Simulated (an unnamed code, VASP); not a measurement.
Two plane-wave programs on SnO2

```
Sn O
1.0
     9.33468    0.00000    0.00000
     0.00000    3.22457    0.00000
     0.00000    0.00000   11.35355
Sn O
8 16
Direct
  0.41264 0.75000 0.60270
  0.08736 0.25000 0.10270
  0.91264 0.75000 0.89730
  0.58736 0.25000 0.39730
  0.55243 0.25000 0.88302
  0.44757 0.75000 0.11698
  0.05243 0.25000 0.61698
  0.94757 0.75000 0.38302
  0.92099 0.75000 0.57125
  0.07901 0.25000 0.42875
  0.42099 0.75000 0.92875
  0.57901 0.25000 0.07125
  0.03356 0.75000 0.21389
  0.96644 0.25000 0.78611
  0.53356 0.75000 0.28611
  0.46644 0.25000 0.71389
  0.61569 0.75000 0.51306
  0.38431 0.25000 0.48694
  0.11569 0.75000 0.98694
  0.88431 0.25000 0.01306
  0.80455 0.25000 0.35219
  0.19545 0.75000 0.64780
  0.69545 0.75000 0.85220
  0.30455 0.25000 0.14780
```

Alike in both runs: task electric field gradients; functional LDA; k mesh 3 × 6 × 2; occupations fermi-dirac, width 0.02 eV; no spin polarisation.

|  | VASP | unnamed code |
| --- | --- | --- |
| version | VASP 6.6.1 | unnamed code |
| potentials or method | VASP PAW LDA potentials, release 64 (Sn_d, O) | plane-wave PAW, scalar-relativistic |
| plane-wave cutoff (eV) | 520 | 420 |
| valence electrons in the cell | 208 | 208 |

VASP gave:

```
gap on the k mesh at the Fermi level (eV)                     : 1.09
pressure (GPa)                                                : -8.6
traceless stress, the component that is largest in VASP (GPa) : -1.05
rms of the force components (eV/Å)                            : 0.187
size of Vzz on the site where it differs most (V/Å²)          : 66.1
```

Question: What did the unnamed code give for the same quantities?

Answer: gap on the k mesh at the Fermi level (eV): 1.10; pressure (GPa): -9.3; traceless stress, the component that is largest in VASP (GPa): -1.28; rms of the force components (eV/Å): 0.209; size of Vzz on the site where it differs most (V/Å²): 59.8.

LDA's correlation is that of Perdew and Zunger in VASP and of Perdew and Wang (1992) in the unnamed code. Atom by atom the forces differ by 0.022 eV/Å (rms over components).

Cost of the runs:

- unnamed code: 46 s of wall time on 1 thread of an Intel Xeon Platinum 8488C (Sapphire Rapids), started by `dft run input.yaml --threads 1 --pin off --max-ram 3072MiB --backend cpu --events-out ev --progress --plain --runs-dir out`.

Each time is that of a single run on a host shared with other jobs, which can slow it. A run may also have computed things that aren't shown. The unnamed code was a development build.
